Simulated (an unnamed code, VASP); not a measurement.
**InP: VASP beside the unnamed code**

```
CELL_PARAMETERS angstrom
1.94349 1.12207 3.17335
-1.94349 1.12207 3.17335
0.00000 -2.24415 3.17335
ATOMIC_POSITIONS crystal
In 0.00000 0.00000 0.00000
P 0.50000 0.50000 0.50000
```

Alike in both runs: functional r2SCAN; k mesh 18 × 18 × 18; occupations gaussian, width 0.1 eV; no spin polarisation.

The unnamed code relaxed the structure, and its values are those at the end. VASP's run is a single point on that final structure, the one shown.

|  | VASP | unnamed code |
| --- | --- | --- |
| version | VASP 6.6.1 | unnamed code |
| potentials or method | VASP PAW PBE potentials, release 64 (In_d, P) | scalar-relativistic, plane waves, PAW |
| plane-wave cutoff (eV) | 550 | 500 |
| valence electrons in the cell | 18 | 18 |

|  | VASP | unnamed code | unnamed code less VASP |
| --- | --- | --- | --- |
| gap on the k mesh at the Fermi level (eV) | none | none | - |
| pressure (GPa) | 0.0 | 0.0 | -0.02 |

VASP's potentials were made for PBE, not for r2SCAN. A gap of «none» marks a metal or a gap that the smearing closes. The functional is the same, so the differences come from potentials, cutoffs and numerics.

Cost of the runs:

|  | VASP | unnamed code |
| --- | --- | --- |
| wall time | not given | 76 s |
| run on | 1 core | 1 thread |
| processor | Intel Xeon 8259CL | Intel Xeon 6975P-C (Granite Rapids) |
| launch command | `mpirun -np 1 vasp_std > vasp.out` | `dft run input.yaml --threads 1 --pin off --max-ram 3072MiB --backend cpu --events-out ev --progress --plain --runs-dir out` |

Each run was timed once on a host shared with other jobs, which can slow it. The unnamed code's time covers its whole relaxation, of 4 steps. The unnamed code was a development build. These times show the scale of the cost.
